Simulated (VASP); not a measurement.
# Nb32H (a cell with a defect) in VASP: notebook, part 2 of 2

VASP 6.6.1. The steps go on from the part before.

## (4) Single point, PBE

The input, INCAR:

```
PREC = Accurate
ENCUT = 520
EDIFF = 1E-6
ISMEAR = 0
SIGMA = 0.1
LREAL = Auto
LASPH = True
NELM = 60
ALGO = Normal
ISIF = 2
LWAVE = False
LCHARG = True
GGA = PE
LELF = True
LVHAR = True
NBANDS = 230
LUSENCCL = False
```

The input, KPOINTS:

```
Automatic mesh
0
Gamma
  3 3 3
```

The input, POSCAR:

```
Nb32H
1.0
    6.6222320028      6.6222320028      0.0000000000
    6.6222320028      0.0000000000     -6.6222320028
    0.0000000000      6.6222320028     -6.6222320028
Nb H
32 1
Direct
    0.0007027842      0.5005425661      0.4994448999
    0.1251704108      0.6253112996      0.6240028284
    0.2519733527      0.7476731407      0.7481063783
    0.3878923298      0.8621164281      0.8689346730
   -0.0018719519      0.5022429747      0.0019510793
    0.1249550000      0.6263356521      0.1239408404
    0.2502441019      0.7493528614      0.2506335476
    0.3748029364      0.8752062745      0.3745697824
   -0.0024042498      0.0017220025      0.5035458586
    0.1256968194      0.1243126939      0.6250968704
    0.2502647143      0.2514245951      0.7485631729
    0.3739630383      0.3747642787      0.8749350668
   -0.0014128922     -0.0002533134      0.0002409309
    0.1189561918      0.1310522645      0.1378703585
    0.2482850947      0.2524128571      0.2528559101
    0.3744974502      0.3759835051      0.3746772990
    0.4978363788      0.5002728685      0.4997144465
    0.6277535275      0.6222558343      0.6210947454
    0.7535664709      0.7471314804      0.7475740804
    0.8740263853      0.8755118361      0.8751479105
    0.5028766734      0.4964412299     -0.0017347625
    0.6245934148      0.6254160981      0.1247811160
    0.7497360403      0.7521750971      0.2478120669
    0.8752434976      0.8760473051      0.3736515874
    0.5023346356     -0.0019637639      0.4977446424
    0.6236748423      0.1250527767      0.6252240179
    0.7494689099      0.2493064271      0.7506813410
    0.8751191437      0.3748902181      0.8756737906
    0.5006563495     -0.0002350416      0.0002217530
    0.6246979113      0.1248392535      0.1244759319
    0.7477656322      0.2518808612      0.2523145518
    0.8711178493      0.3788915126      0.3777322357
    0.2069833101      0.0430320925      0.9569547695
```

Potentials or basis: VASP PAW PBE potentials, release 64 (Nb_sv, H).

Run with:

```bash
cat potpaw_PBE.64/Nb_sv/POTCAR potpaw_PBE.64/H/POTCAR > POTCAR
mpirun -np 1 vasp_std > vasp.out
```

OUTCAR:

```text
PREC = Accurate
   ENCUT = 520
   EDIFF = 1E-6
   ISMEAR = 0
   LREAL = Auto
   LASPH = True
   NELM = 60
   ISIF = 2
   GGA = PE

 ion  position               nearest neighbor table
   1  0.001  0.501  0.499-  32 2.85  18 2.85   2 2.86  16 2.86   6 2.87  24 2.87  28 2.88  10 2.88

   2  0.125  0.625  0.624-  19 2.84  17 2.85   3 2.85   7 2.86   1 2.86  11 2.86   9 2.88   5 2.89

   3  0.252  0.748  0.748-   4 2.84  12 2.85   2 2.85   8 2.86  18 2.87   6 2.87  10 2.88  20 2.89
[... 55 lines left out ...]
  31  0.748  0.252  0.252-  14 2.84  26 2.85  16 2.85  22 2.86  32 2.87  24 2.87  28 2.88  30 2.89

  32  0.871  0.379  0.378-   1 2.85  27 2.85  17 2.85  23 2.85  31 2.87   5 2.87  15 2.88   9 2.88

  33  0.207  0.043  0.957-  14 1.88   4 1.88

  LATTYP: Found a face centered cubic cell.
 ALAT       =    13.2444640056

  Lattice vectors:

 A1 = (   6.6222320028,   6.6222320028,   0.0000000000)
 A2 = (   6.6222320028,   0.0000000000,  -6.6222320028)
 A3 = (   0.0000000000,   6.6222320028,  -6.6222320028)

Analysis of symmetry for initial positions (statically):
=====================================================================
 Subroutine PRICEL returns:
 Original cell was already a primitive cell.

 Routine SETGRP: Setting up the symmetry group for a
 face centered cubic supercell.

 Subroutine GETGRP returns: Found  4 space group operations
 (whereof  1 operations were pure point group operations)
 out of a pool of 48 trial point group operations.

The static configuration has the point symmetry C_1 .
 The point group associated with its full space group is C_2v.

Analysis of symmetry for dynamics (positions and initial velocities):
=====================================================================
 Subroutine PRICEL returns:
 Original cell was already a primitive cell.

 Routine SETGRP: Setting up the symmetry group for a
 face centered cubic supercell.

[... 173 lines left out ...]
  Thomas-Fermi vector in A             =   2.581706
   LORBIT       =      0    0 simple, 1 ext, 2 COOP (PROOUT), +10 PAW based schemes
   GGA     = PE    functional components
   LHFCALC =     F    Hartree Fock is set to
   AEXX    =    0.0000 exact exchange contribution
   IVDW    =     0    specifies the selected vdW correction
   LEPSILON=     F    determine dielectric tensor
   LRPA    =     F    only Hartree local field effects (RPA)
 non-spin polarized calculation
 Gauss-broadening in eV      SIGMA  =   0.10
  energy-cutoff  :      520.00
  volume of cell :      580.82
 maximum number of plane-waves:     15649
 NGX is ok and might be reduce to    70

 number of electron     417.0000002 magnetization

 Free energy of the ion-electron system (eV)
  ---------------------------------------------------
  ext. energy  EPLUGINS =         0.00000000
  ---------------------------------------------------
  free energy    TOTEN  =      -330.93550612 eV

  energy without entropy =     -330.76118938  energy(sigma->0) =     -330.84834775

 E-fermi :  11.1001     XC(G=0): -12.4763

 val. band max:       11.0849185073   @ k =   0.3333   0.0000  -0.3333
 cond. band min:      11.1146675578   @ k =   0.0000  -0.3333   0.3333
 fundamental gap:      0.0297490505
 Fermi energy:        11.1000624915

 k-point     1 :       0.0000    0.0000    0.0000
  band No.  band energies     occupation
      1     -43.2774      2.00000
      2     -43.1516      2.00000
      3     -43.1447      2.00000
      4     -43.1377      2.00000
      5     -43.1267      2.00000
      6     -43.1225      2.00000
[... 1773 lines left out ...]
    219      11.4975      0.00000
    220      11.9433      0.00000
 [bands above 220 left out]

------------------------ aborting loop because EDIFF is reached ----------------------------------------

  FORCE on cell =-STRESS in cart. coord.  units (eV):
  Direction    XX          YY          ZZ          XY          YZ          ZX
  --------------------------------------------------------------------------------------
  -------------------------------------------------------------------------------------
  Total       -1.0202879     -0.4864899      1.1825555      0.0000000      0.0000000      0.0000000
  in kB       -2.8144280     -1.3419653      3.2620374      0.0000000      0.0000000      0.0000000
  external PRESSURE =      -0.2981186 kB  Pullay stress =       0.0000000 kB

 VOLUME and BASIS-vectors are now :
 -----------------------------------------------------------------------------
  energy-cutoff  :      520.00
  volume of cell :      580.82
      direct lattice vectors                 reciprocal lattice vectors
     6.622232003  6.622232003  0.000000000     0.075503244  0.075503244  0.075503244
     6.622232003  0.000000000 -6.622232003     0.075503244 -0.075503244 -0.075503244
     0.000000000  6.622232003 -6.622232003    -0.075503244  0.075503244 -0.075503244

 POSITION                                       TOTAL-FORCE (eV/Angst)
 -----------------------------------------------------------------------------------
      3.31936      3.31209     -6.62215        -0.008632     -0.004341     -0.000000
      4.96986      4.96120     -8.27325         0.003445      0.006491     -0.003980
      6.61989      6.62276     -9.90540         0.002538      0.015218     -0.013608
      8.27785      8.32300    -11.46342        -0.000000      0.030697     -0.063012
      9.93581      6.62276     -3.33889        -0.002538      0.015218      0.013608
      4.97522      1.64825     -4.96850        -0.009728      0.006162      0.000881
[... 25 lines left out ...]
      8.27785      8.27017     -5.01054        -0.000000      0.008916      0.026928
      1.65566      7.70787     -6.62214        -0.000000     -0.321453     -0.000000
 -----------------------------------------------------------------------------------
    total drift:                                2.399740      0.004846      0.164652

  FREE ENERGIE OF THE ION-ELECTRON SYSTEM (eV)
  ---------------------------------------------------
  free  energy   TOTEN  =      -330.9355061179 eV

  energy  without entropy=     -330.7611893764  energy(sigma->0) =     -330.84834775
```

OSZICAR:

```text
N       E                     dE             d eps       ncg     rms          rms(c)
DAV:   1     0.640805869384E+04    0.64081E+04   -0.22935E+05  3680   0.193E+03
DAV:   2     0.301245851098E+03   -0.61068E+04   -0.60213E+04  4064   0.854E+02
DAV:   3    -0.272247288670E+03   -0.57349E+03   -0.55620E+03  5776   0.177E+02
DAV:   4    -0.338460782092E+03   -0.66213E+02   -0.62805E+02  6096   0.534E+01
[... 10 lines left out ...]
DAV:  15    -0.330935523426E+03    0.28771E-04   -0.11990E-04  5520   0.458E-02    0.252E-02
DAV:  16    -0.330935511379E+03    0.12047E-04   -0.38298E-05  5872   0.237E-02    0.114E-02
DAV:  17    -0.330935507871E+03    0.35083E-05   -0.95926E-06  4336   0.126E-02    0.567E-03
DAV:  18    -0.330935506553E+03    0.13184E-05   -0.15069E-06  2400   0.520E-03    0.290E-03
DAV:  19    -0.330935506118E+03    0.43465E-06   -0.80575E-07  2208   0.397E-03
   1 F= -.33093551E+03 E0= -.33084835E+03  d E =-.174317E+00
```

Wall time 3.1 min (1 × NVIDIA H100 80GB with 1 thread of Intel Xeon 8481C, shared host); peak memory 1.9 GiB.

Results:

- Free energy: -330.9355 eV
- Pressure: 0.0 GPa
- Largest force: 0.321 eV/Å
- Band gap on the k mesh: zero (an odd number of electrons rules out a gap without spin polarisation)

Forces in eV/Å, atoms in the order of the input:
```
Nb  -0.009 -0.004  0.000
Nb   0.003  0.006 -0.004
Nb   0.003  0.015 -0.014
Nb   0.000  0.031 -0.063
Nb  -0.003  0.015  0.014
Nb  -0.010  0.006  0.001
Nb  -0.011  0.025  0.000
Nb   0.000  0.023 -0.002
Nb   0.003  0.009  0.010
Nb   0.000 -0.001  0.003
Nb   0.029 -0.014  0.000
Nb   0.010  0.006 -0.001
Nb  -0.029 -0.014  0.000
Nb   0.000  0.031  0.063
Nb  -0.003  0.009  0.010
Nb   0.003  0.006  0.004
Nb   0.011  0.018  0.000
Nb   0.000  0.009 -0.027
Nb  -0.003  0.009 -0.010
Nb  -0.003  0.006  0.004
Nb   0.003  0.009 -0.010
Nb   0.000  0.023  0.002
Nb  -0.011  0.018  0.000
Nb  -0.010  0.006 -0.001
Nb  -0.003  0.015 -0.014
Nb   0.010  0.006  0.001
Nb   0.009 -0.004  0.000
Nb   0.000 -0.001 -0.003
Nb   0.011  0.025  0.000
Nb  -0.003  0.006 -0.004
Nb   0.003  0.015  0.014
Nb   0.000  0.009  0.027
H    0.000 -0.321  0.000
```

Stress tensor (GPa, compression positive):
```
-0.28  0.00  0.00
 0.00 -0.13  0.00
 0.00  0.00  0.33
```

Levels at points of the mesh, in eV from the Fermi level:
```csv
k point,band 206,band 207,band 208,band 209,band 210,band 211
"(0.00, 0.00, 0.00)",-1.03,-1.01,-1.00,-0.98,0.35,0.37
```

## (5) Single point, PBE

The input, INCAR:

```
  PREC = Accurate
  ENCUT = 520
  EDIFF = 1E-6
  ISMEAR = 0
  SIGMA = 0.1
  LREAL = Auto
  LASPH = True
  NELM = 100
  ALGO = Normal
  ISIF = 2
  LWAVE = False
  LCHARG = False
  GGA = PE
  NBANDS = 230
  LUSENCCL = False
```

The input, KPOINTS:

```
regular mesh
0
Gamma
  3 3 3
```

The input, POSCAR:

```
Nb32H
1.0
    6.6222320028      6.6222320028      0.0000000000
    6.6222320028      0.0000000000     -6.6222320028
    0.0000000000      6.6222320028     -6.6222320028
Nb H
32 1
Direct
    0.0021998625      0.5002301337      0.4997636746
    0.1253309307      0.6246317704      0.6241876603
    0.2523783521      0.7468889640      0.7468975714
    0.3905698258      0.8594334958      0.8637767444
   -0.0030907253      0.5038326200      0.0023669512
    0.1256965929      0.6267507690      0.1235921665
    0.2500741441      0.7508166428      0.2491758065
    0.3741234827      0.8758807450      0.3737138021
   -0.0034070839      0.0023482264      0.5044896492
    0.1261582952      0.1238468389      0.6260636139
    0.2499462416      0.2479819492      0.7520126142
    0.3736041714      0.3739570735      0.8756877587
    0.0020230339      0.0000605536     -0.0000662918
    0.1137867111      0.1362164599      0.1405603125
    0.2476549446      0.2534111610      0.2534280737
    0.3741567041      0.3758049399      0.3753630949
    0.4965937464      0.5000880366      0.4999056207
    0.6294719814      0.6205328503      0.6195715430
    0.7545004461      0.7465656591      0.7465821188
    0.8742004203      0.8758474480      0.8753187743
    0.5034375870      0.4955037061     -0.0023548707
    0.6237252785      0.6262791002      0.1241132143
    0.7499156626      0.7534123688      0.2465809865
    0.8760458706      0.8764017929      0.3732425863
    0.5031151126     -0.0023732180      0.4961615659
    0.6232549688      0.1243062761      0.6260371123
    0.7497760571      0.2478042145      0.7521898958
    0.8760747883      0.3739301944      0.8761463654
    0.4991874339     -0.0000712751      0.0000641778
    0.6253722307      0.1246742790      0.1241469643
    0.7461711547      0.2530960104      0.2531050708
    0.8695836989      0.3804208308      0.3794619396
    0.2279509385      0.0220626520      0.9779310053
```

Potentials or basis: VASP PAW PBE potentials, release 64 (Nb_sv, H).

Run with:

```bash
cat potpaw_PBE.64/Nb_sv/POTCAR potpaw_PBE.64/H/POTCAR > POTCAR
mpirun -np 1 vasp_std > vasp.out
```

OUTCAR:

```text
PREC = Accurate
   ENCUT = 520
   EDIFF = 1E-6
   ISMEAR = 0
   LREAL = Auto
   LASPH = True
   NELM = 100
   ISIF = 2
   GGA = PE

 ion  position               nearest neighbor table
   1  0.002  0.500  0.500-   2 2.84  16 2.84  32 2.85  18 2.85   6 2.88  24 2.88  28 2.88  10 2.88

   2  0.125  0.625  0.624-  19 2.84  17 2.84   1 2.84   3 2.84   7 2.87  11 2.88   9 2.89   5 2.89

   3  0.252  0.747  0.747-   4 2.81   2 2.84  12 2.85   8 2.85   6 2.88  10 2.88  18 2.88  20 2.89
[... 55 lines left out ...]
  31  0.746  0.253  0.253-  14 2.81  16 2.84  26 2.85  22 2.85  24 2.88  28 2.88  32 2.88  30 2.89

[... 2482 lines left out ...]
  in kB       -4.1838238     -3.3952416      7.2600711      0.0046374      0.0000000      0.0000000
  external PRESSURE =      -0.1063314 kB  Pullay stress =       0.0000000 kB

 VOLUME and BASIS-vectors are now :
 -----------------------------------------------------------------------------
  energy-cutoff  :      520.00
  volume of cell :      580.82
      direct lattice vectors                 reciprocal lattice vectors
     6.622232003  6.622232003  0.000000000     0.075503244  0.075503244  0.075503244
     6.622232003  0.000000000 -6.622232003     0.075503244 -0.075503244 -0.075503244
     0.000000000  6.622232003 -6.622232003    -0.075503244  0.075503244 -0.075503244

 POSITION                                       TOTAL-FORCE (eV/Angst)
 -----------------------------------------------------------------------------------
      3.32721      3.32412     -6.62219        -0.006825     -0.000142     -0.000000
      4.96643      4.96349     -8.26997        -0.000179      0.006398     -0.002997
      6.61738      6.61744     -9.89220         0.002189      0.014463     -0.004263
      8.27781      8.30657    -11.41150        -0.000938      0.052702     -0.033196
      9.93826      6.61744     -3.35217        -0.002496      0.014642      0.005407
      4.98288      1.65085     -4.96895        -0.003184      0.005109      0.001272
[... 25 lines left out ...]
      8.27782      8.27147     -5.03212         0.000552      0.003674      0.012682
      1.65565      7.98563     -6.62219         0.000006     -0.401075     -0.000000
 -----------------------------------------------------------------------------------
    total drift:                                0.001241      0.002388     -0.001762

  FREE ENERGIE OF THE ION-ELECTRON SYSTEM (eV)
  ---------------------------------------------------
  free  energy   TOTEN  =      -330.8117104812 eV

  energy  without entropy=     -330.6345158927  energy(sigma->0) =     -330.72311319
```

OSZICAR:

```text
N       E                     dE             d eps       ncg     rms          rms(c)
DAV:   1     0.642025236076E+04    0.64203E+04   -0.22886E+05  4600   0.193E+03
DAV:   2     0.302813380658E+03   -0.61174E+04   -0.60301E+04  5070   0.856E+02
DAV:   3    -0.271365587872E+03   -0.57418E+03   -0.55660E+03  7224   0.177E+02
DAV:   4    -0.338072587609E+03   -0.66707E+02   -0.63261E+02  7552   0.536E+01
[... 10 lines left out ...]
DAV:  15    -0.330811730676E+03    0.32961E-04   -0.14004E-04  7096   0.496E-02    0.268E-02
DAV:  16    -0.330811718173E+03    0.12502E-04   -0.48780E-05  7800   0.247E-02    0.133E-02
DAV:  17    -0.330811713059E+03    0.51146E-05   -0.13779E-05  5920   0.150E-02    0.621E-03
DAV:  18    -0.330811711167E+03    0.18917E-05   -0.14757E-06  2976   0.498E-03    0.288E-03
DAV:  19    -0.330811710481E+03    0.68554E-06   -0.72273E-07  2784   0.411E-03
   1 F= -.33081171E+03 E0= -.33072311E+03  d E =-.177195E+00
```

It took 2.6 min on 1 × NVIDIA H100 80GB with 1 thread of Intel Xeon 8481C, shared host; peak memory 2 GiB.

Results:

* Free energy: -330.8117 eV
* Pressure: 0.0 GPa
* Largest force: 0.401 eV/Å
* Band gap on the k mesh: zero (an odd number of electrons rules out a gap without spin polarisation)

Forces on the atoms (eV/Å):
```
Nb  -0.007  0.000  0.000
Nb   0.000  0.006 -0.003
Nb   0.002  0.014 -0.004
Nb  -0.001  0.053 -0.033
Nb  -0.002  0.015  0.005
Nb  -0.003  0.005  0.001
Nb  -0.015  0.029  0.000
Nb   0.000  0.017  0.001
Nb   0.000  0.011  0.000
Nb   0.000  0.008  0.003
Nb   0.001  0.008  0.000
Nb   0.004  0.005  0.000
Nb  -0.002  0.008  0.000
Nb  -0.001  0.053  0.033
Nb   0.000  0.011 -0.002
Nb   0.000  0.006  0.003
Nb   0.000  0.009  0.000
Nb   0.001  0.004 -0.013
Nb   0.000  0.011  0.002
Nb   0.002  0.006  0.003
Nb   0.000  0.011  0.000
Nb   0.000  0.017 -0.001
Nb   0.002  0.007  0.000
Nb  -0.003  0.005 -0.001
Nb  -0.002  0.015 -0.005
Nb   0.004  0.005  0.000
Nb   0.006  0.000  0.000
Nb   0.000  0.008 -0.003
Nb   0.014  0.028  0.000
Nb   0.002  0.006 -0.003
Nb   0.002  0.014  0.004
Nb   0.001  0.004  0.013
H    0.000 -0.401  0.000
```

Levels at points of the mesh, in eV from the Fermi level:
```tsv
k point	band 205	band 206	band 207	band 208	band 209	band 210	band 211	band 212
(0.00, 0.00, 0.00)	-1.04	-1.02	-0.99	-0.98	-0.97	0.34	0.37	0.37
```

## (6) The runs side by side

```csv
cell,gap on the mesh (eV),pressure (GPa),largest force (eV/Å)
"as given, atomic positions A",none,0.0,0.30
"as given, atomic positions B",none,0.0,0.30
"as given, atomic positions C",none,0.0,0.32
"as given, atomic positions D",none,0.0,0.40
```

Alike in all rows: task single point; level PBE; potentials or basis VASP PAW PBE potentials, release 64 (Nb_sv, H); no spin polarisation; k mesh 3 × 3 × 3; cutoff (eV) 520; smearing gaussian 0.1 eV.

Absolute energies hang on the potentials; compare differences alone.

The gap in the log of VASP goes by the Fermi energy; the results here count the filled bands.